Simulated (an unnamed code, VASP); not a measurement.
# AgBr: VASP beside the unnamed code

Contents of INCAR:

```
SYSTEM = AgBr
PREC     = Accurate       ! precision mode
ENCUT    = 500            ! plane-wave cutoff, eV
EDIFF    = 1E-6           ! SCF threshold, eV
ISMEAR   = -1             ! smearing method
SIGMA    = 0.02           ! smearing width, eV
LREAL    = .FALSE.        ! projectors in reciprocal space
LASPH    = .TRUE.         ! aspherical terms in the spheres
NELM     = 120            ! most SCF steps
ALGO     = Normal         ! electronic algorithm
ISIF     = 2              ! what is computed and relaxed
LWAVE    = .FALSE.        ! write WAVECAR
LCHARG   = .FALSE.        ! write CHGCAR
GGA      = PS             ! functional
NBANDS   = 16             ! bands
GGA_COMPAT= .FALSE.
```

KPOINTS

```
Automatic mesh
0
G
  7 7 7
  0 0 0
```

The input POSCAR:

```
AgBr
1.0
    0.0000000000      2.8921694793      2.8921694793
    2.8921694793      0.0000000000      2.8921694793
    2.8921694793      2.8921694793      0.0000000000
Ag Br
1 1
Direct
    0.0000000000      0.0000000000      0.0000000000
    0.5000000000      0.5000000000      0.5000000000
```

Input for the unnamed code:

```yaml
crystal:
  lattice:
    - [0.0, 2.8921694793, 2.8921694793]
    - [2.8921694793, 0.0, 2.8921694793]
    - [2.8921694793, 2.8921694793, 0.0]
  atoms:
    - { symbol: Ag, position: [0.0, 0.0, 0.0] }
    - { symbol: Br, position: [0.5, 0.5, 0.5] }
kpoints:
  mp_grid: { grid: [7, 7, 7] }
  band_path:
    path:
      - [0.0, 0.0, 0.0]
      - [0.5, 0.0, 0.5]
      - [0.625, 0.25, 0.625]
      - [0.375, 0.375, 0.75]
      - [0.0, 0.0, 0.0]
      - [0.5, 0.5, 0.5]
      - [0.5, 0.25, 0.75]
      - [0.5, 0.0, 0.5]
    npoints: 5
scf:
  occupations: { method: fermi_dirac, width: 0.02 }
hamiltonian:
  xc: pbesol
  pseudopotentials: { kind: all_electron, lapw: { basis_error: 0.001 } }
output:
  forces: true
  stress: true
  eigenvalues: true
```

Alike in both runs: task single point; functional PBEsol; k mesh 7 × 7 × 7; occupations fermi-dirac, width 0.02 eV; no spin polarisation.

|  | VASP | unnamed code |
| --- | --- | --- |
| version | VASP 6.6.1 | unnamed code |
| potentials or method | VASP PAW PBE potentials, release 64 (Ag, Br), cutoff 500 eV | all-electron LAPW, scalar-relativistic |

|  | VASP | unnamed code | unnamed code less VASP |
| --- | --- | --- | --- |
| pressure (GPa) | -2.6 | -2.6 | +0.03 |

VASP's potentials were made for PBE, not for PBEsol. The unnamed code ran all-electron here, and VASP with PAW potentials.
